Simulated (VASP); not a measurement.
# Ta (Im-3m) in VASP: further runs

Runs on Ta. Level: PBE. Tasks: single point.

Everything below comes from runs of VASP 6.6.1. Logs are shortened: lines on timing, memory, paths and dates and some standing lists are left out, and cuts for length are marked.

## (1) The cell of the first run

It takes space group Im-3m (No. 229, cubic). Conventional cell: a = 3.303 Å, b = 3.303 Å, c = 3.303 Å, α = 90.00°, β = 90.00°, γ = 90.00°. Within 3.8 Å of Ta (site symmetry m-3m) lie 14 Ta at 2.86 to 3.30 Å.

## (2) Single point, PBE

INCAR reads:

```
ALGO = Normal ; EDIFF = 1E-6
ENCUT = 500 ; GGA = PE
GGA_COMPAT = F ; ISIF = 2
ISMEAR = 0 ; LASPH = T
LCHARG = F ; LREAL = F
LWAVE = F ; NBANDS = 12
NELM = 120 ; PREC = Accurate
SIGMA = 0.1
```

KPOINTS reads:

```
k-points
0
Gamma
  12 12 12
```

POSCAR reads:

```
Ta
1.0
   -1.6512800000      1.6512800000      1.6512800000
    1.6512800000     -1.6512800000      1.6512800000
    1.6512800000      1.6512800000     -1.6512800000
Ta
1
Direct
    0.0000000000      0.0000000000      0.0000000000
```

Potentials or basis: VASP PAW PBE potentials, release 64 (Ta_pv).

On the command line:

```sh
$ cat potpaw_PBE.64/Ta_pv/POTCAR > POTCAR
$ mpirun -np 1 vasp_std > vasp.out
```

OUTCAR:

```text
EDIFF = 1E-6
   ENCUT = 500
   GGA = PE
   ISIF = 2
   ISMEAR = 0
   LASPH = T
   LREAL = F
   NELM = 120
   PREC = Accurate

 ion  position               nearest neighbor table
   1  0.000  0.000  0.000-

  LATTYP: Found a body centered cubic cell.
 ALAT       =     3.3025600000

  Lattice vectors:

 A1 = (  -1.6512800000,   1.6512800000,   1.6512800000)
 A2 = (   1.6512800000,  -1.6512800000,   1.6512800000)
 A3 = (   1.6512800000,   1.6512800000,  -1.6512800000)

Analysis of symmetry for initial positions (statically):
=====================================================================
 Subroutine PRICEL returns:
 Original cell was already a primitive cell.

 Routine SETGRP: Setting up the symmetry group for a
 body centered cubic supercell.

 Subroutine GETGRP returns: Found 48 space group operations
 (whereof 48 operations were pure point group operations)
 out of a pool of 48 trial point group operations.

The static configuration has the point symmetry O_h .

Analysis of symmetry for dynamics (positions and initial velocities):
=====================================================================
 Subroutine PRICEL returns:
 Original cell was already a primitive cell.

 Routine SETGRP: Setting up the symmetry group for a
 body centered cubic supercell.

 Subroutine GETGRP returns: Found 48 space group operations
 (whereof 48 operations were pure point group operations)
 out of a pool of 48 trial point group operations.

The dynamic configuration has the point symmetry O_h .

 Subroutine INISYM returns: Found 48 space group operations
 (whereof 48 operations are pure point group operations),
 and found     1 'primitive' translations

----------------------------------------------------------------------------------------

                                     Primitive cell

  volume of cell :      18.0104

  direct lattice vectors                    reciprocal lattice vectors
    -1.651280000  1.651280000  1.651280000     0.000000000  0.302795407  0.302795407
     1.651280000 -1.651280000  1.651280000     0.302795407  0.000000000  0.302795407
     1.651280000  1.651280000 -1.651280000     0.302795407  0.302795407  0.000000000

  length of vectors
     2.860100858  2.860100858  2.860100858     0.428217371  0.428217371  0.428217371

  position of ions in fractional coordinates (direct lattice)
     0.000000000  0.000000000  0.000000000

  ion indices of the primitive-cell ions
   primitive index   ion index
                 1           1

----------------------------------------------------------------------------------------

 KPOINTS: k-points

Automatic generation of k-mesh.
 Grid dimensions read from file:
 generate k-points for:   12   12   12

 Generating k-lattice:

  Cartesian coordinates                     Fractional coordinates (reciprocal lattice)
     0.000000000  0.025232951  0.025232951     0.083333333  0.000000000  0.000000000
     0.025232951  0.000000000  0.025232951     0.000000000  0.083333333  0.000000000
     0.025232951  0.025232951  0.000000000     0.000000000  0.000000000  0.083333333

  Length of vectors
     0.035684781  0.035684781  0.035684781

  Shift w.r.t. Gamma in fractional coordinates (k-lattice)
     0.000000000  0.000000000  0.000000000

 Subroutine IBZKPT returns following result:
 ===========================================

 Found     72 irreducible k-points:

 Following reciprocal coordinates:
            Coordinates               Weight
  0.000000  0.000000  0.000000      1.000000
  0.083333  0.000000  0.000000     12.000000
  0.166667  0.000000  0.000000     12.000000
  0.250000  0.000000  0.000000     12.000000
  0.333333  0.000000  0.000000     12.000000
  0.416667  0.000000  0.000000     12.000000
[... 16 lines left out ...]
  0.333333  0.083333  0.083333     24.000000
  0.416667  0.083333  0.083333     12.000000
 [... further k-points ...]
   k-points           NKPTS =     72   k-points in BZ     NKDIM =     72   number of bands    NBANDS=     12
   number of dos      NEDOS =    301   number of ions     NIONS =      1
   total plane-waves  NPLWV =  13824
   dimension x,y,z NGX =    24 NGY =   24 NGZ =   24
   dimension x,y,z NGXF=    48 NGYF=   48 NGZF=   48
   ions per type =               1
   NGX,Y,Z   is equivalent  to a cutoff of  13.95, 13.95, 13.95 a.u.
   NGXF,Y,Z  is equivalent  to a cutoff of  27.90, 27.90, 27.90 a.u.
 SYSTEM =  unknown system
   PREC   = accura    normal or accurate (medium, high low for compatibility)
   ISTART =      0    job   : 0-new  1-cont  2-samecut
   ICHARG =      2    charge: 1-file 2-atom 10-const
   ISPIN  =      1    spin polarized calculation?
   LNONCOLLINEAR =      F non collinear calculations
   LSORBIT =      F    spin-orbit coupling
   LASPH  =      T    aspherical Exc in radial PAW
   ENCUT  =  500.0 eV  36.75 Ry    6.06 a.u.   5.21  5.21  5.21*2*pi/ulx,y,z
   NELM   =    120;   NELMIN=  2; NELMDL= -5     # of ELM steps
   EDIFF  = 0.1E-05   stopping-criterion for ELM
   LREAL  =      F    real-space projection
   EDIFFG = 0.1E-04   stopping-criterion for IOM
   NSW    =      0    number of steps for IOM
   IBRION =     -1    ionic relax: 0-MD 1-quasi-New 2-CG
   NFREE  =      0    steps in history (QN), initial steepest desc. (CG)
   ISIF   =      2    stress and relaxation
   ISYM   =      2    0-nonsym 1-usesym 2-fastsym
   POTIM  = 0.5000    time-step for ionic-motion
   TEBEG  =    0.0;   TEEND  =   0.0 temperature during run
   PSTRESS=    0.0 pullay stress
   NELECT =      11.0000    total number of electrons
   NUPDOWN=      -1.0000    fix difference up-down
   EMIN   =  10.00;   EMAX   =-10.00  energy-range for DOS
   EFERMI =   0.00;   METHOD = LEGACY
   ISMEAR =     0;   SIGMA  =   0.10  broadening in eV -4-tet -1-fermi 0-gaus
   EFERMI_NEDOS =   21; number of points for ismear=-14 and -15
   IALGO  =     38    algorithm
   IMIX   =      4    mixing-type and parameters
     AMIX     =   0.40;   BMIX     =  1.00
     AMIX_MAG =   1.60;   BMIX_MAG =  1.00
  volume/ion in A,a.u.               =      18.01       121.54
  Fermi-wavevector in a.u.,A,eV,Ry     =   1.388988  2.624806 26.249534  1.929286
  Thomas-Fermi vector in A             =   2.513061
   LORBIT       =      0    0 simple, 1 ext, 2 COOP (PROOUT), +10 PAW based schemes
   GGA     = PE    functional components
   LHFCALC =     F    Hartree Fock is set to
   AEXX    =    0.0000 exact exchange contribution
   IVDW    =     0    specifies the selected vdW correction
   LEPSILON=     F    determine dielectric tensor
   LRPA    =     F    only Hartree local field effects (RPA)
 non-spin polarized calculation
 Gauss-broadening in eV      SIGMA  =   0.10
  energy-cutoff  :      500.00
  volume of cell :       18.01
 maximum number of plane-waves:       470
 NGX is ok and might be reduce to    24

 number of electron      11.0000002 magnetization

 Free energy of the ion-electron system (eV)
  ---------------------------------------------------
  ext. energy  EPLUGINS =         0.00000000
  ---------------------------------------------------
  free energy    TOTEN  =       -11.80633362 eV

  energy without entropy =      -11.79689425  energy(sigma->0) =      -11.80161393

 E-fermi :   5.4689     XC(G=0): -12.6157

 val. band max:        5.4629336433   @ k =  -0.4167   0.5000   0.0833
 cond. band min:       5.4900485431   @ k =   0.3333   0.0000   0.0000
 fundamental gap:      0.0271148998
 Fermi energy:         5.4688996495

 k-point     1 :       0.0000    0.0000    0.0000
  band No.  band energies     occupation
      1     -27.5679      2.00000
      2     -27.5679      2.00000
      3     -27.5679      2.00000
      4      -2.4303      2.00000
      5       6.2304      0.00000
      6       6.2304      0.00000
      7       6.2304      0.00000
      8       9.5025      0.00000
      9       9.5025      0.00000
     10      20.2070      0.00000
     11      20.4961      0.00000
     12      20.4961      0.00000

 k-point     2 :       0.0833    0.0000    0.0000
  band No.  band energies     occupation
      1     -27.6534      2.00000
      2     -27.5942      2.00000
      3     -27.5683      2.00000
      4      -2.1220      2.00000
      5       6.0317      0.00000
      6       6.1651      0.00000
      7       6.5341      0.00000
      8       9.1999      0.00000
      9       9.5043      0.00000
     10      20.2070      0.00000
     11      20.7663      0.00000
     12      21.0369      0.00000

 k-point     3 :       0.1667    0.0000    0.0000
  band No.  band energies     occupation
      1     -27.8814      2.00000
      2     -27.6654      2.00000
      3     -27.5696      2.00000
      4      -1.2716      2.00000
      5       5.5353      0.34769
      6       5.8545      0.00000
      7       7.4238      0.00000
      8       8.8239      0.00000
      9       9.5446      0.00000
     10      20.2062      0.00000
     11      21.2153      0.00000
     12      22.5489      0.00000
[... 286 lines left out ...]
 k-point    23 :       0.3333    0.0833    0.0833
  band No.  band energies     occupation
      1     -28.6154      2.00000
      2     -27.9641      2.00000
      3     -27.6515      2.00000
      4       1.7168      2.00000
      5       3.9691      2.00000
      6       5.7297      0.00023
      7       9.6367      0.00000
      8      10.3337      0.00000
      9      13.4835      0.00000
     10      17.0495      0.00000
     11      18.5874      0.00000
     12      20.2151      0.00000

 k-point    24 :       0.4167    0.0833    0.0833
  band No.  band energies     occupation
      1     -28.6650      2.00000
      2     -28.0019      2.00000
      3     -27.6538      2.00000
      4       1.7359      2.00000
      5       3.8740      2.00000
      6       6.3863      0.00000
      7       9.6392      0.00000
      8      10.4551      0.00000
      9      14.2754      0.00000
     10      16.0398      0.00000
     11      18.1291      0.00000
     12      20.2139      0.00000

 [... further k-points ...]

------------------------ aborting loop because EDIFF is reached ----------------------------------------

  FORCE on cell =-STRESS in cart. coord.  units (eV):
  Direction    XX          YY          ZZ          XY          YZ          ZX
  --------------------------------------------------------------------------------------
  -------------------------------------------------------------------------------------
  Total        0.2632029      0.2632029      0.2632029     -0.0000000     -0.0000000      0.0000000
  in kB       23.4141840     23.4141840     23.4141840     -0.0000000     -0.0000000      0.0000000
  external PRESSURE =      23.4141840 kB  Pullay stress =       0.0000000 kB

 VOLUME and BASIS-vectors are now :
 -----------------------------------------------------------------------------
  energy-cutoff  :      500.00
  volume of cell :       18.01
      direct lattice vectors                 reciprocal lattice vectors
    -1.651280000  1.651280000  1.651280000     0.000000000  0.302795407  0.302795407
     1.651280000 -1.651280000  1.651280000     0.302795407  0.000000000  0.302795407
     1.651280000  1.651280000 -1.651280000     0.302795407  0.302795407  0.000000000

 POSITION                                       TOTAL-FORCE (eV/Angst)
 -----------------------------------------------------------------------------------
      0.00000      0.00000      0.00000         0.000000      0.000000      0.000000
 -----------------------------------------------------------------------------------
    total drift:                                0.000000      0.000000      0.000000

  FREE ENERGIE OF THE ION-ELECTRON SYSTEM (eV)
  ---------------------------------------------------
  free  energy   TOTEN  =       -11.8063336151 eV

  energy  without entropy=      -11.7968942463  energy(sigma->0) =      -11.80161393
```

Run time: 9.4 s. Hardware: 1 thread of Intel Xeon 8481C, shared host; peak memory 0.15 GiB.

What came out:

| Quantity | Value |
| --- | --- |
| Free energy | -11.8063 eV |
| Pressure | 2.3 GPa |
| Band gap on the k mesh | zero (an odd number of electrons rules out a gap without spin polarisation) |

Caveat: spin-orbit coupling is left out, which moves the levels of the heavy elements.

## (3) Single point, PBE

INCAR reads:

```
SYSTEM = Ta
PREC = Accurate
ENCUT = 500
EDIFF = 1E-6
ISMEAR = 0
SIGMA = 0.1
LREAL = .False.
LASPH = .True.
NELM = 120
ALGO = Normal
ISIF = 2
LWAVE = .False.
LCHARG = .True.
GGA = PE
LELF = .True.
LVHAR = .True.
NBANDS = 12
GGA_COMPAT = .False.
```

KPOINTS reads:

```
regular mesh
0
Gamma
  30 30 30
  0 0 0
```

POSCAR is that of step 2.

Potentials or basis: VASP PAW PBE potentials, release 64 (Ta_pv).

On the command line:

```sh
$ cat potpaw_PBE.64/Ta_pv/POTCAR > POTCAR
$ mpirun -np 1 vasp_std > vasp.out
```

It took 62 s on 1 thread of Intel Xeon 8481C, shared host; peak memory 0.26 GiB.

It converged, with:

```
Free energy            : -11.8130 eV
Pressure               : 3.2 GPa
Band gap on the k mesh : zero (an odd number of electrons rules out a gap without spin polarisation)
```

Levels at points of the mesh, in eV from the Fermi level:
```
           k point  band 2  band 3  band 4  band 5  band 6  band 7  band 8  band 9  band 10  band 11
(0.00, 0.00, 0.00)  -33.06  -33.06   -7.91    0.74    0.74    0.74    4.02    4.02    14.70    15.02
(0.50, 0.00, 0.00)  -33.44  -33.07   -4.37   -1.53    1.59    3.90    4.92    7.81    11.74    11.95
(0.50, 0.50, 0.50)  -33.88  -33.88   -3.80   -3.80    6.84    6.84    6.84    8.66     8.66     8.66
```

Caveat: the cell stands under pressure; spin-orbit coupling is left out, which moves the levels of the heavy elements.

The gap in the log of VASP goes by the Fermi energy; the results here count the filled bands.